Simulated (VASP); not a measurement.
Input of a VASP 6.6.1 run:

The input INCAR:

```
SYSTEM = Cu
PREC = Accurate ; ENCUT = 520
EDIFF = 1E-6 ; ISMEAR = -1
SIGMA = 0.02 ; LREAL = .FALSE.
LASPH = .TRUE. ; NELM = 60
ALGO = Fast ; ISIF = 2
LWAVE = .FALSE. ; LCHARG = .FALSE.
GGA = PE ; IVDW = 13
NBANDS = 42
```

Contents of KPOINTS:

```
regular mesh
0
G
  12 12 2
  0 0 0
```

File POSCAR:

```
Cu
1.0
    2.5036582226      0.0000000000      0.0000000000
   -1.2518291113      2.1682316232      0.0000000000
    0.0000000000      0.0000000000     24.5755892700
Cu
6
Direct
    0.3333333333      0.6666666667      0.7103855800
    0.6666666667      0.3333333333      0.5420091400
    0.0000000000      0.0000000000      0.6262355500
    0.3333333333      0.6666666667      0.4579908600
    0.6666666667      0.3333333333      0.2896144200
    0.0000000000      0.0000000000      0.3737644500
```

Potentials or basis: VASP PAW PBE potentials, release 64 (Cu).

The run is started by

```bash
$ cat potpaw_PBE.64/Cu/POTCAR > POTCAR
$ mpirun -np 1 vasp_std > vasp.out
```

Problem. Predict the band gap on the k mesh.

Solution. Zero (bands 33 and 34 overlap by 5.26 eV).

Problem. Estimate the largest force.

Solution. 0.058 eV/Å.

Problem. What does it give for the dispersion energy per atom?

Solution. -0.501 eV.

Forces in eV/Å, atoms in the order of the input:
```
Cu   0.000  0.000  0.050
Cu   0.000  0.000  0.015
Cu   0.000  0.000 -0.058
Cu   0.000  0.000 -0.015
Cu   0.000  0.000 -0.050
Cu   0.000  0.000  0.058
```

Caveat: there is no dipole correction, which matters where the two faces differ.

Timing: the PBE+D4 single point behind this (6 atoms in its input) took 6.8 min of wall time on one MPI rank of AMD EPYC 7R43 (Zen 3). The host was shared with other jobs.
